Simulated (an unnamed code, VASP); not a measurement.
Al in VASP and in the unnamed code

```xyz
36
Lattice="8.4486 0.0000 0.0000 0.0000 8.4486 0.0000 0.0000 0.0000 27.2558" Properties=species:S:1:pos:R:3 pbc="T T T"
Al    1.4081    1.4081    8.0000
Al    1.4081    4.2243    8.0000
Al    1.4081    7.0405    8.0000
Al    4.2243    1.4081    8.0000
Al    4.2243    4.2243    8.0000
Al    4.2243    7.0405    8.0000
Al    7.0405    1.4081    8.0000
Al    7.0405    4.2243    8.0000
Al    7.0405    7.0405    8.0000
Al    2.8162    2.8162    9.9914
Al    2.8162    5.6324    9.9914
Al    2.8162    0.0000    9.9914
Al    5.6324    2.8162    9.9914
Al    5.6324    5.6324    9.9914
Al    5.6324    0.0000    9.9914
Al    0.0000    2.8162    9.9914
Al    0.0000    5.6324    9.9914
Al    0.0000    0.0000    9.9914
Al    4.2526    4.2244   12.2020
Al    4.2615    7.0292   12.2813
Al    4.2456    1.3880   12.1751
Al    7.0638    4.2102   12.1869
Al    7.0617    7.0253   12.2110
Al    7.0537    1.3811   12.1877
Al    1.4391    4.2213   12.1773
Al    1.4517    7.0308   12.1926
Al    1.4226    1.4025   12.1628
Al    5.7087    5.5712   14.3395
Al    5.6303   -0.0462   14.4556
Al    5.6556    2.7483   14.2253
Al    0.0781    5.6136   14.2337
Al    0.0070   -0.0228   14.2693
Al    0.0116    2.8070   14.2710
Al    2.8753    5.6421   14.3940
Al    2.7969    0.0660   14.2270
Al    2.8461    2.8444   14.2707
```

Alike in both runs: task single point; functional PBE; dispersion D3(BJ); k mesh 3 × 3 × 1; occupations gaussian, width 0.1 eV; no spin polarisation.

```csv
,VASP,unnamed code
version,VASP 6.6.1,unnamed code
potentials or method,"VASP PAW PBE potentials, release 64 (Al)","scalar-relativistic, plane waves, PAW"
plane-wave cutoff (eV),400,420
valence electrons in the cell,108,108
```

The unnamed code gave:

* gap on the k mesh at the Fermi level (eV): none
* rms of the force components (eV/Å): 0.184
* work function, face that differs most (eV): 4.34

Task: What did VASP give for the same quantities?

Result: gap on the k mesh at the Fermi level (eV): none; rms of the force components (eV/Å): 0.183; work function, face that differs most (eV): 4.34.

Atom by atom the forces differ by 0.001 eV/Å (rms over components). A gap of «none» marks a metal or a gap that the smearing closes.

How long it took:

- unnamed code: 28 s of wall time on 4 threads of an Arm Neoverse V2, started by `dft run input.yaml --threads 4 --pin off --max-ram 10240MiB --backend cpu --events-out ev --progress --plain --runs-dir out`.

Each time is that of a single run on a shared host, so it is rough. A run may also have computed things that aren't shown. The unnamed code was a development build. These times show the scale of the cost.
